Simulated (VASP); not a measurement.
A run of VASP 6.6.1 is set up as follows.

Contents of INCAR:

```
PREC = Accurate
ENCUT = 410
EDIFF = 1E-6
ISMEAR = -1
SIGMA = 0.02
LREAL = Auto
LASPH = T
NELM = 120
ALGO = Normal
ISIF = 2
LWAVE = F
LCHARG = T
GGA = PE
IVDW = 12
LELF = T
LVHAR = T
NBANDS = 73
GGA_COMPAT = F
NELMDL = -8
```

KPOINTS

```
Automatic mesh
0
Gamma
  1 1 1
```

The input POSCAR:

```
Si20GeH10
1.0
    7.6791800000      0.0000000000      0.0000000000
    0.0000000000      7.6791800000      0.0000000000
    0.0000000000      0.0000000000     19.2555000000
H Si Ge
10 20 1
Direct
    0.4093926695      0.0000000000      0.0519332139
    0.0906086327      0.0000000000      0.0519332139
    0.9093939718      0.0000000000      0.0519332139
    0.5906099349      0.0000000000      0.0519332139
    0.4093926695      0.5000013022      0.0519332139
    0.0906086327      0.5000013022      0.0519332139
    0.9093939718      0.5000013022      0.0519332139
    0.5906099349      0.5000013022      0.0519332139
    0.1850848658      0.7512260424      0.5175923762
    0.7397274188      1.0894262148      0.4365246293
    0.2500006511      0.0000000000      0.0968814105
    0.7500019533      0.0000000000      0.0968814105
    0.2500006511      0.5000013022      0.0968814105
    0.7500019533      0.5000013022      0.0968814105
    0.2367700718      0.2611997635      0.1658383319
    0.7601462656      0.2467190507      0.1748020046
    0.2407418500      0.7466682641      0.1665238503
    0.7622037770      0.7514734646      0.1654747994
   -0.0031904448      0.2653278084      0.2450728363
    0.4904820567      0.1975731784      0.2337150425
    0.0082951565      0.7829221349      0.2402326608
    0.5060305918      0.6898262575      0.2264859391
    0.0352641819      0.0282321810      0.3101139934
    0.4881771231     -0.0485338278      0.2999974033
    0.0384416044      0.5787336669      0.3385526213
    0.4917712568      0.4373513839      0.2996130976
    0.2503652734     -0.1031099675      0.3700293423
    0.7576069320      0.0814019205      0.3535613201
    0.2693516756      0.4369737394      0.4062631456
    0.7918423582      0.3850020445      0.3236737556
    0.3635544420      0.7456915973      0.4762795046
```

Potentials or basis: VASP PAW PBE potentials, release 64 (H, Si, Ge_d).

Launch:

```bash
$ cat potpaw_PBE.64/H/POTCAR potpaw_PBE.64/Si/POTCAR potpaw_PBE.64/Ge_d/POTCAR > POTCAR
$ mpirun -np 1 vasp_gam > vasp.out
```

(1) What does it give for the largest force?

(2) Estimate the band gap on the k mesh.

(3) What does it give for the dispersion energy per atom?

## Answers

(1) 2.377 eV/Å.

(2) 0.86 eV.

(3) -0.173 eV.

Caveat: the k points lie up to 0.82 Å⁻¹ apart, too coarse for converged energies, forces and pressures; the atoms stand as in a frame of molecular dynamics; there is no dipole correction, which matters where the two faces differ.

Run time: the PBE+D3(BJ) single point behind this (31 atoms in its input) took 3.6 min of wall time on one MPI rank of Intel Xeon (Emerald Rapids). The host was shared, so the time is rough.
